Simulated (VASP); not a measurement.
Set up this calculation in VASP 6.6.1, as the native input.

| Item | Value |
| --- | --- |
| Task | relaxation of cell and atoms |
| Functional | PBE |
| Potentials or basis | VASP PAW PBE potentials, release 64 (Nb_sv, P) |
| Cutoff | 600 eV |
| k mesh | 9 × 9 × 9 |
| Occupations | fermi-dirac, width 0.1 eV |
| Spin | non-collinear spin, typed start, spin-orbit coupling |
| Starting moments | [[0.278, -0.846, 0.455], [0.0, 0.0, 0.0]] μB |
| Dipole correction | no |
| Further INCAR settings | ALGO = Normal; EDIFF = 1e-06; IBRION = 2; EDIFFG = -0.01; NSW = 100; ISIF = 3 |

The structure of NbP lies in POSCAR:

```
NbP
1.0
    0.0000000000      2.7207569400      2.7207569400
    2.7207569400      0.0000000000      2.7207569400
    2.7207569400      2.7207569400      0.0000000000
Nb P
1 1
Direct
    0.0000000000      0.0000000000      0.0000000000
    0.2500000000      0.2500000000      0.2500000000
```

One way to write it, as run:

INCAR

```
PREC = Accurate
ENCUT = 600
EDIFF = 1E-6
ISMEAR = -1
SIGMA = 0.1
LREAL = F
LASPH = T
NELM = 150
ALGO = Normal
ISIF = 3
LWAVE = F
LCHARG = F
MAGMOM = 0.278 -0.846 0.455 0 0 0
LORBIT = 11
LSORBIT = T
GGA_COMPAT = F
LORBMOM = T
LMAXMIX = 4
GGA = PE
IBRION = 2
NSW = 100
EDIFFG = -0.01
```

KPOINTS

```
Automatic mesh
0
Gamma
  9 9 9
```

Potentials or basis: VASP PAW PBE potentials, release 64 (Nb_sv, P).

Command:

```sh
$ cat potpaw_PBE.64/Nb_sv/POTCAR potpaw_PBE.64/P/POTCAR > POTCAR
$ mpirun -np 1 vasp_ncl > vasp.out
```

It gave:

```yaml
Relaxed_volume: 21.78 Å³/atom
Relaxed_cell: a = 3.950 Å, b = 3.950 Å, c = 3.950 Å, α = 60.00°, β = 60.00°, γ = 60.00°
Space_group_after_relaxing_to_0.1_Å: F-43m (No. 216)
Energy_gained_by_relaxing: 47.9 meV/atom
Ionic_steps: 4
Pressure_after_relaxing: 0.0 GPa
Net_moment: 0.00 μB per cell
Valence_electrons_inside_the_program's_atomic_spheres: Nb 10.66; P 2.60
```

Wall time 2.5 h on 1 thread of Intel(R) Xeon(R) 6975P-C (Granite Rapids), with other jobs on the host, peak memory 1.3 GiB.
